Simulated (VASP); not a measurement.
# SnGe30 (a cell with a defect) in VASP: notebook

SnGe30 (a cell with a defect) is run at these levels: PBE; tasks: single point.

Everything below comes from runs of VASP 6.6.1. Logs are shortened: lines on timing, memory, paths and dates and some standing lists are left out, and cuts for length are marked.

## Step 1: The cell of the first run

The cell holds a defect, 31 atoms: a = 9.824 Å, b = 9.824 Å, c = 9.824 Å, α = 109.47°, β = 109.47°, γ = 109.47°.

## Step 2: Single point, PBE, collinear spin

File INCAR:

```
SYSTEM = SnGe30
  ALGO = Normal
  EDIFF = 1E-6
  ENCUT = 410
  GGA = PE
  GGA_COMPAT = .False.
  ISIF = 2
  ISMEAR = -1
  ISPIN = 2
  LASPH = .True.
  LCHARG = .False.
  LORBIT = 11
  LREAL = Auto
  LWAVE = .False.
  MAGMOM = 0.01 0.02 0 0 0.02 0.03 0 0.01 0.01 0 0 0.01 0.01 0.01 0.04 0.03 0.02 0.01 0.04 0.02 0.02 0.02 0.02 0.04 0.02 0.01 0.03 0 0.03 0.01 0
  NBANDS = 242
  NELECT = 435.0
  NELM = 200
  NUPDOWN = 1.0
  PREC = Accurate
  SIGMA = 0.01
```

File KPOINTS:

```
k-points
0
Gamma
  1 1 1
  0 0 0
```

File POSCAR:

```
SnGe30
1.0
   -5.6721686400      5.6721686400      5.6721686400
    5.6721686400     -5.6721686400      5.6721686400
    5.6721686400      5.6721686400     -5.6721686400
Ge Sn
30 1
Direct
    0.0983041118     -0.0947277019     -0.0727388458
    0.0471190151      0.1012157847      0.6334748185
    0.0127906987      0.4937296787      0.6550893028
   -0.0381459039      0.7613920308      0.2750894938
    0.3420689022     -0.0624737243      0.7389464711
    0.1116466276      0.2481283772      0.3465084740
    0.2282581112      0.7333582205      0.1192360529
    0.5230911118      0.1636171382      0.6127238488
    0.5333753617      0.2659651177      0.2132276166
    0.4176339158      0.4234629914     -0.0769034787
    0.5313556756      0.7931115567      0.7816126038
    0.6431018243     -0.0788835855      0.1375272933
    0.8706275877      0.3190548651      0.0478817745
    0.6305426949      0.4879405349      0.7100269325
    0.6983025808      0.7941046513      0.4819905178
    0.0059352960     -0.1905530439      0.6162431377
   -0.1193479149      0.1847928132      0.4477792642
    0.0461833060      0.5645510920      0.3634938647
   -0.1071393568      0.7303405034     -0.0123462479
    0.1977557564      0.0682751210      0.4502582984
    0.2446195782      0.2135195684      0.1358546526
    0.1564837113      0.3227587394     -0.0584649401
    0.3220078802      0.7860423029      0.9184867078
    0.5666748829      0.0966475143      0.3572585070
    0.5631189238      0.2471582016     -0.0489362213
    0.3467760966      0.4818434841      0.6748685103
    0.8391531180      0.0117513255      0.0094731845
    0.9544978902      0.4518321232      0.8889873204
    0.7399057162      0.5268329786      0.5151291658
    0.6621426897      0.6987046316      0.1984696809
    0.3864469904      0.7941595686      0.4651697909
```

Potentials or basis: VASP PAW PBE potentials, release 64 (Ge_d, Sn_d).

On the command line:

```
> cat potpaw_PBE.64/Ge_d/POTCAR potpaw_PBE.64/Sn_d/POTCAR > POTCAR
> mpirun -np 1 vasp_gam > vasp.out
```

OUTCAR:

```text
SYSTEM = SnGe30
   EDIFF = 1E-6
   ENCUT = 410
   GGA = PE
   ISIF = 2
   ISMEAR = -1
   ISPIN = 2
   LASPH = .True.
   LORBIT = 11
   LREAL = Auto
   NELECT = 435.0
   NELM = 200
   NUPDOWN = 1.0
   PREC = Accurate

 ion  position               nearest neighbor table
   1  0.098  0.905  0.927-  21 2.54  19 2.56  16 2.59  23 2.83
   2  0.047  0.101  0.633-  17 2.57  22 2.63  20 2.69  16 2.70
   3  0.013  0.494  0.655-  17 2.56  28 2.67  29 2.76  23 2.86
   4  0.962  0.761  0.275-  19 2.56  30 2.57  20 2.58  18 2.62
   5  0.342  0.938  0.739-  25 2.58  23 2.67  11 2.70  16 2.74  31 2.84
   6  0.112  0.248  0.347-  20 2.55  17 2.74  26 2.75  21 2.78  27 2.89
   7  0.228  0.733  0.119-  23 2.57  28 2.61  31 2.97
   8  0.523  0.164  0.613-  24 2.59  14 2.69  20 2.69  31 3.00
   9  0.533  0.266  0.213-  21 2.49  24 2.55  29 2.63  25 2.64
  10  0.418  0.423  0.923-  22 2.52  25 2.61  26 2.61  30 2.62
  11  0.531  0.793  0.782-  26 2.58  27 2.59   5 2.70  23 2.80  31 2.96
  12  0.643  0.921  0.138-  30 2.50  23 2.67  27 2.70  17 2.72  24 2.77
  13  0.871  0.319  0.048-  28 2.51  25 2.60  18 2.66  27 2.81
  14  0.631  0.488  0.710-  29 2.56  19 2.58  26 2.67   8 2.69
  15  0.698  0.794  0.482-  30 2.48  16 2.79  29 2.89  31 3.01
  16  0.006  0.809  0.616-   1 2.59  29 2.67   2 2.70   5 2.74  15 2.79
  17  0.881  0.185  0.448-   3 2.56   2 2.57  24 2.63  12 2.72   6 2.74
  18  0.046  0.565  0.363-   4 2.62  13 2.66  31 2.92
  19  0.893  0.730  0.988-   4 2.56   1 2.56  14 2.58  28 2.92
  20  0.198  0.068  0.450-   6 2.55   4 2.58   2 2.69   8 2.69
  21  0.245  0.214  0.136-   9 2.49  22 2.54   1 2.54   6 2.78
  22  0.156  0.323  0.942-  10 2.52  21 2.54   2 2.63  28 2.69
  23  0.322  0.786  0.918-   7 2.57  12 2.67   5 2.67  11 2.80   1 2.83   3 2.86
  24  0.567  0.097  0.357-   9 2.55   8 2.59  17 2.63  12 2.77
  25  0.563  0.247  0.951-   5 2.58  13 2.60  10 2.61   9 2.64
  26  0.347  0.482  0.675-  11 2.58  10 2.61  14 2.67   6 2.75
  27  0.839  0.012  0.009-  11 2.59  12 2.70  13 2.81   6 2.89
  28  0.954  0.452  0.889-  13 2.51   7 2.61   3 2.67  22 2.69  19 2.92
  29  0.740  0.527  0.515-  14 2.56   9 2.63  16 2.67   3 2.76  15 2.89
  30  0.662  0.699  0.198-  15 2.48  12 2.50   4 2.57  10 2.62
  31  0.386  0.794  0.465-   5 2.84  18 2.92  11 2.96   7 2.97   8 3.00  15 3.01

  LATTYP: Found a body centered cubic cell.
 ALAT       =    11.3443372800

  Lattice vectors:

 A1 = (  -5.6721686400,   5.6721686400,   5.6721686400)
 A2 = (   5.6721686400,  -5.6721686400,   5.6721686400)
 A3 = (   5.6721686400,   5.6721686400,  -5.6721686400)

Analysis of symmetry for initial positions (statically):
=====================================================================
 Subroutine PRICEL returns:
 Original cell was already a primitive cell.

 Routine SETGRP: Setting up the symmetry group for a
 body centered cubic supercell.

 Subroutine GETGRP returns: Found  1 space group operations
 (whereof  1 operations were pure point group operations)
 out of a pool of 48 trial point group operations.

The static configuration has the point symmetry C_1 .

Analysis of symmetry for dynamics (positions and initial velocities):
=====================================================================
 Subroutine PRICEL returns:
 Original cell was already a primitive cell.

 Routine SETGRP: Setting up the symmetry group for a
 body centered cubic supercell.

 Subroutine GETGRP returns: Found  1 space group operations
 (whereof  1 operations were pure point group operations)
 out of a pool of 48 trial point group operations.

The dynamic configuration has the point symmetry C_1 .

Analysis of structural, dynamic, and magnetic symmetry:
=====================================================================
 Subroutine PRICEL returns:
 Original cell was already a primitive cell.

 Routine SETGRP: Setting up the symmetry group for a
 body centered cubic supercell.

 Subroutine GETGRP returns: Found  1 space group operations
 (whereof  1 operations were pure point group operations)
 out of a pool of 48 trial point group operations.

The overall configuration has the point symmetry C_1 .

 Subroutine INISYM returns: Found  1 space group operations
 (whereof  1 operations are pure point group operations),
 and found     1 'primitive' translations

----------------------------------------------------------------------------------------

                                     Primitive cell

  volume of cell :     729.9740

  direct lattice vectors                    reciprocal lattice vectors
    -5.672168640  5.672168640  5.672168640     0.000000000  0.088149706  0.088149706
[... 97 lines left out ...]
 Found      1 irreducible k-points:

 Following reciprocal coordinates:
            Coordinates               Weight
  0.000000  0.000000  0.000000      1.000000
   k-points           NKPTS =      1   k-points in BZ     NKDIM =      1   number of bands    NBANDS=    242
   number of dos      NEDOS =    301   number of ions     NIONS =     31
   total plane-waves  NPLWV = 343000
   dimension x,y,z NGX =    70 NGY =   70 NGZ =   70
   dimension x,y,z NGXF=   140 NGYF=  140 NGZF=  140
   ions per type =              30   1
   NGX,Y,Z   is equivalent  to a cutoff of  11.85, 11.85, 11.85 a.u.
   NGXF,Y,Z  is equivalent  to a cutoff of  23.69, 23.69, 23.69 a.u.
 SYSTEM =  SnGe30
   PREC   = accura    normal or accurate (medium, high low for compatibility)
   ISTART =      0    job   : 0-new  1-cont  2-samecut
   ICHARG =      2    charge: 1-file 2-atom 10-const
   ISPIN  =      2    spin polarized calculation?
   LNONCOLLINEAR =      F non collinear calculations
   LSORBIT =      F    spin-orbit coupling
   LASPH  =      T    aspherical Exc in radial PAW
   ENCUT  =  410.0 eV  30.13 Ry    5.49 a.u.  16.22 16.22 16.22*2*pi/ulx,y,z
   NELM   =    200;   NELMIN=  2; NELMDL= -5     # of ELM steps
   EDIFF  = 0.1E-05   stopping-criterion for ELM
   LREAL  =      T    real-space projection
   EDIFFG = 0.1E-04   stopping-criterion for IOM
   NSW    =      0    number of steps for IOM
   IBRION =     -1    ionic relax: 0-MD 1-quasi-New 2-CG
   NFREE  =      0    steps in history (QN), initial steepest desc. (CG)
   ISIF   =      2    stress and relaxation
   ISYM   =      2    0-nonsym 1-usesym 2-fastsym
   POTIM  = 0.5000    time-step for ionic-motion
   TEBEG  =    0.0;   TEEND  =   0.0 temperature during run
   PSTRESS=    0.0 pullay stress
   NELECT =     435.0000    total number of electrons
   NUPDOWN=       1.0000    fix difference up-down
   EMIN   =  10.00;   EMAX   =-10.00  energy-range for DOS
   EFERMI =   0.00;   METHOD = LEGACY
   ISMEAR =    -1;   SIGMA  =   0.01  broadening in eV -4-tet -1-fermi 0-gaus
   EFERMI_NEDOS =   21; number of points for ismear=-14 and -15
   IALGO  =     38    algorithm
   IMIX   =      4    mixing-type and parameters
     AMIX     =   0.40;   BMIX     =  1.00
     AMIX_MAG =   1.60;   BMIX_MAG =  1.00
  volume/ion in A,a.u.               =      23.55       158.91
  Fermi-wavevector in a.u.,A,eV,Ry     =   1.377639  2.603360 25.822353  1.897889
  Thomas-Fermi vector in A             =   2.502774
   LORBIT       =     11    0 simple, 1 ext, 2 COOP (PROOUT), +10 PAW based schemes
   GGA     = PE    functional components
   LHFCALC =     F    Hartree Fock is set to
   AEXX    =    0.0000 exact exchange contribution
   IVDW    =     0    specifies the selected vdW correction
   LEPSILON=     F    determine dielectric tensor
   LRPA    =     F    only Hartree local field effects (RPA)
 spin polarized calculation
  energy-cutoff  :      410.00
  volume of cell :      729.97
 maximum number of plane-waves:      6906
 NGX is ok and might be reduce to    70
   NGX = 33   NGY = 33   NGZ = 33

 number of electron     435.0000018 magnetization       1.0000262

 Free energy of the ion-electron system (eV)
  ---------------------------------------------------
  ext. energy  EPLUGINS =         0.00000000
  ---------------------------------------------------
  free energy    TOTEN  =      -132.07876883 eV

  energy without entropy =     -132.07876883  energy(sigma->0) =     -132.07876883

 E-fermi :   4.4591     XC(G=0): -10.0038

 val. band max:        4.5167069200   @ k =   0.0000   0.0000   0.0000
 cond. band min:       4.6549328823   @ k =   0.0000   0.0000   0.0000
 fundamental gap:      0.1382259623
 Fermi energy:         4.8189397790

 spin component 1

 k-point     1 :       0.0000    0.0000    0.0000
  band No.  band energies     occupation
      1     -20.2284      1.00000
      2     -20.2148      1.00000
      3     -20.2080      1.00000
      4     -20.2028      1.00000
      5     -20.1865      1.00000
      6     -20.1729      1.00000
[... 221 lines left out ...]
    228       6.5033      0.00000
    229       6.5430      0.00000
 Fermi energy:         4.4591456022

 spin component 2

 k-point     1 :       0.0000    0.0000    0.0000
  band No.  band energies     occupation
      1     -20.2275      1.00000
      2     -20.2115      1.00000
      3     -20.2048      1.00000
      4     -20.2004      1.00000
      5     -20.1858      1.00000
      6     -20.1709      1.00000
[... 221 lines left out ...]
    228       6.5291      0.00000
    229       6.5681      0.00000
 [bands above 229 left out]

------------------------ aborting loop because EDIFF is reached ----------------------------------------

  FORCE on cell =-STRESS in cart. coord.  units (eV):
  Direction    XX          YY          ZZ          XY          YZ          ZX
  --------------------------------------------------------------------------------------
  -------------------------------------------------------------------------------------
  Total       -2.1746474     -6.6215809     -3.6819713     -2.6579666     -3.3964270      0.1414567
  in kB       -4.7730066    -14.5333214     -8.0813439     -5.8338157     -7.4546193      0.3104751
  external PRESSURE =      -9.1292239 kB  Pullay stress =       0.0000000 kB

 VOLUME and BASIS-vectors are now :
 -----------------------------------------------------------------------------
  energy-cutoff  :      410.00
  volume of cell :      729.97
      direct lattice vectors                 reciprocal lattice vectors
    -5.672168640  5.672168640  5.672168640     0.000000000  0.088149706  0.088149706
     5.672168640 -5.672168640  5.672168640     0.088149706  0.000000000  0.088149706
     5.672168640  5.672168640 -5.672168640     0.088149706  0.088149706  0.000000000

 POSITION                                       TOTAL-FORCE (eV/Angst)
 -----------------------------------------------------------------------------------
      9.83684      0.68232      0.43287         0.024427      0.025416      0.003691
      3.90002      3.28633     -2.75180         0.012848     -0.052472     -0.028827
      6.44374      0.98781     -0.84271        -0.009965      0.025058      0.019463
      0.42330      2.69741      8.21419        -0.014139      0.013197     -0.007648
      7.56896      0.81389      3.06665        -0.009161      0.018594      0.013508
      2.73960      1.19131      0.07525         0.030364     -0.055670     -0.035324
[... 23 lines left out ...]
      1.33314      0.91837      6.59320        -0.015305     -0.011006      0.007107
      4.95114      0.32591      4.05808        -0.001729     -0.012152      0.025852
 -----------------------------------------------------------------------------------
    total drift:                                0.003824      0.002593      0.001658

  FREE ENERGIE OF THE ION-ELECTRON SYSTEM (eV)
  ---------------------------------------------------
  free  energy   TOTEN  =      -132.0787688311 eV

  energy  without entropy=     -132.0787688298  energy(sigma->0) =     -132.07876883

 total charge

# of ion       s       p       d       tot
------------------------------------------
    1        1.224   1.037  10.009  12.270
    2        1.205   1.026  10.007  12.238
    3        1.243   0.964  10.004  12.210
    4        1.181   1.095  10.015  12.291
    5        1.230   1.026  10.015  12.271
    6        1.239   0.962  10.008  12.209
[... 23 lines left out ...]
   30        1.176   1.150  10.011  12.336
   31        1.254   0.971   9.971  12.196
--------------------------------------------------
tot         37.760  31.670 310.242 379.672

 magnetization (x)

# of ion       s       p       d       tot
------------------------------------------
    1       -0.001   0.001   0.001   0.001
    2        0.000   0.033   0.001   0.034
    3        0.001   0.005   0.000   0.007
    4        0.001   0.017   0.000   0.018
    5        0.005   0.007   0.000   0.013
    6        0.012   0.004   0.002   0.019
[... 23 lines left out ...]
   30       -0.000  -0.003   0.000  -0.003
   31        0.000   0.021   0.000   0.021
--------------------------------------------------
tot          0.063   0.432   0.030   0.526
```

Run time: 24 min. Hardware: 1 thread of Intel Xeon 8259CL, shared host; peak memory 0.97 GiB.

What came out:

- Free energy: -132.0788 eV
- Largest force: 0.118 eV/Å
- Net moment: 1.00 μB per cell
- Site moments: Ge +0.00, +0.03, +0.01, +0.02, +0.05, +0.07, +0.04, -0.00 (each value once); Sn +0.02 μB
- Valence electrons inside the program's atomic spheres: Ge 12.27, 12.24, 12.21, 12.29, 12.19, 12.23, 12.28, 12.25, 12.26, 12.17, 12.20, 12.34 (each value once); Sn 12.20

Forces in eV/Å, atoms in the order of the input:
```
Ge   0.024  0.025  0.004
Ge   0.013 -0.052 -0.029
Ge  -0.010  0.025  0.019
Ge  -0.014  0.013 -0.008
Ge  -0.009  0.019  0.014
Ge   0.030 -0.056 -0.035
Ge  -0.026  0.015 -0.011
Ge   0.041 -0.031 -0.022
Ge  -0.003  0.015  0.016
Ge   0.009 -0.010 -0.013
Ge  -0.070 -0.005  0.012
Ge  -0.042 -0.024  0.031
Ge  -0.013 -0.010 -0.008
Ge   0.017 -0.021  0.012
Ge   0.011 -0.001  0.047
Ge  -0.005  0.044  0.003
Ge   0.056 -0.019 -0.102
Ge  -0.032  0.012  0.005
Ge  -0.017  0.017  0.004
Ge   0.019 -0.055 -0.026
Ge   0.032  0.027 -0.012
Ge  -0.004  0.019 -0.035
Ge   0.020  0.043  0.045
Ge   0.020  0.057  0.035
Ge   0.015 -0.005  0.009
Ge   0.024 -0.027 -0.014
Ge  -0.049 -0.011  0.010
Ge  -0.013  0.004 -0.012
Ge  -0.008  0.015  0.027
Ge  -0.015 -0.011  0.007
Sn  -0.002 -0.012  0.026
```

Caveat: the k points lie up to 0.78 Å⁻¹ apart; the cell carries a net charge on a neutralising background, which shifts energy and pressure; the cell is charged against a uniform background, so pressure and absolute levels hang on convention; spin-orbit coupling is left out, which moves the levels of the heavy elements; the total moment is fixed, so each spin has its own Fermi level and the state may be an excited one.

## Step 3: Single point, PBE, collinear spin

File INCAR:

```
SYSTEM = SnGe30
PREC = Accurate ; ENCUT = 410
EDIFF = 1E-6 ; ISMEAR = -1
SIGMA = 0.01 ; LREAL = Auto
LASPH = .TRUE. ; NELM = 200
ALGO = Normal ; ISIF = 2
LWAVE = .FALSE. ; LCHARG = .FALSE.
ISPIN = 2 ; MAGMOM = 0.01 0.02 0 0 0.02 0.03 0 0.01 0.01 0 0 0.01 0.01 0.01 0.04 0.03 0.02 0.01 0.04 0.02 0.02 0.02 0.02 0.04 0.02 0.01 0.03 0 0.03 0.01 0
LORBIT = 11 ; NUPDOWN = 1.0
GGA = PE ; NELECT = 435.0
NBANDS = 242 ; GGA_COMPAT = .FALSE.
```

File KPOINTS:

```
regular mesh
0
G
  1 1 1
  0 0 0
```

File POSCAR:

```
SnGe30
1.0
   -5.6721686400      5.6721686400      5.6721686400
    5.6721686400     -5.6721686400      5.6721686400
    5.6721686400      5.6721686400     -5.6721686400
Ge Sn
30 1
Direct
    0.0968876341     -0.1026098723     -0.0691464808
    0.0296287030      0.0938417973      0.6284285123
    0.0036257737      0.4875884649      0.6480734677
   -0.0345330882      0.7533149614      0.2756418399
    0.3515263961     -0.0589480005      0.7443817820
    0.0901509691      0.2459417356      0.3464257896
    0.2657410412      0.7606157845      0.1216644010
    0.5096294175      0.1824263462      0.6259172153
    0.5246441333      0.2624356035      0.2167157005
    0.4163320328      0.4304497371     -0.0669059797
    0.5402588841      0.7775427319      0.7512139131
    0.6791105386     -0.0730012675      0.1302272635
    0.8688915674      0.3194293250      0.0381489892
    0.6173980751      0.4960242155      0.7046592324
    0.7118437861      0.8070312768      0.4906924805
    0.0177806773     -0.1953679572      0.6184147938
   -0.1565700099      0.1633354998      0.4454906334
    0.0466919298      0.5557012141      0.3590990729
   -0.1172354953      0.7241035591     -0.0142543364
    0.1832201343      0.0655129499      0.4426955825
    0.2338963427      0.2071182249      0.1406867550
    0.1552501443      0.3166262525     -0.0551844488
    0.3652602966      0.7990709176      0.9239192860
    0.5410373342      0.0963097247      0.3689597635
    0.5612629317      0.2518712138     -0.0418684660
    0.3186934513      0.4933228678      0.6886779551
    0.8453120498      0.0079236890     -0.0199250070
    0.9835665782      0.4721763703      0.9062377772
    0.7340068260      0.5274023376      0.5153609996
    0.6694925241      0.7046479493      0.2015159585
    0.3853068621      0.8035244171      0.4669195625
```

Potentials or basis: VASP PAW PBE potentials, release 64 (Ge_d, Sn_d).

On the command line:

```
> cat potpaw_PBE.64/Ge_d/POTCAR potpaw_PBE.64/Sn_d/POTCAR > POTCAR
> mpirun -np 1 vasp_gam > vasp.out
```

It took 23 min on 1 thread of Intel Xeon 8259CL, shared host; peak memory 0.98 GiB.

Results (log left out):

```yaml
Free_energy: -132.2687 eV
Largest_force: 0.071 eV/Å
Net_moment: 1.00 μB per cell
Site_moments: Ge -0.00, +0.04, +0.02, +0.01, +0.03, +0.05, +0.00 (each value once); Sn +0.03 μB
Valence_electrons_inside_the_program's_atomic_spheres: Ge 12.24, 12.19, 12.29, 12.17, 12.20, 12.25, 12.27, 12.23, 12.26, 12.16, 12.18, 12.28, 12.21, 12.33 (each value once); Sn 12.20
```

Forces on the atoms (eV/Å):
```
Ge  -0.004  0.015 -0.009
Ge   0.003 -0.027 -0.025
Ge  -0.011 -0.009 -0.009
Ge  -0.013  0.015 -0.010
Ge   0.000  0.010  0.003
Ge   0.015 -0.019 -0.015
Ge  -0.009  0.011  0.063
Ge   0.033 -0.014 -0.003
Ge   0.007 -0.002 -0.018
Ge   0.014  0.007 -0.010
Ge  -0.054 -0.005  0.016
Ge  -0.028  0.024  0.044
Ge  -0.007 -0.013  0.002
Ge   0.011 -0.029 -0.006
Ge   0.010  0.005  0.012
Ge  -0.008  0.018  0.008
Ge   0.008 -0.008 -0.060
Ge  -0.018  0.005 -0.003
Ge   0.008 -0.003 -0.013
Ge  -0.003 -0.017 -0.010
Ge   0.008  0.001 -0.021
Ge   0.005  0.010 -0.009
Ge  -0.024  0.038  0.055
Ge   0.038 -0.002 -0.033
Ge   0.009  0.006  0.003
Ge   0.040 -0.023 -0.017
Ge  -0.045 -0.022  0.026
Ge   0.006  0.026  0.020
Ge   0.004 -0.006  0.001
Ge  -0.003  0.006  0.012
Sn   0.007  0.001  0.005
```

Caveat: the k points lie up to 0.78 Å⁻¹ apart; the cell carries a net charge on a neutralising background, which shifts energy and pressure; the cell is charged against a uniform background, so pressure and absolute levels hang on convention; spin-orbit coupling is left out, which moves the levels of the heavy elements; the total moment is fixed, so each spin has its own Fermi level and the state may be an excited one.
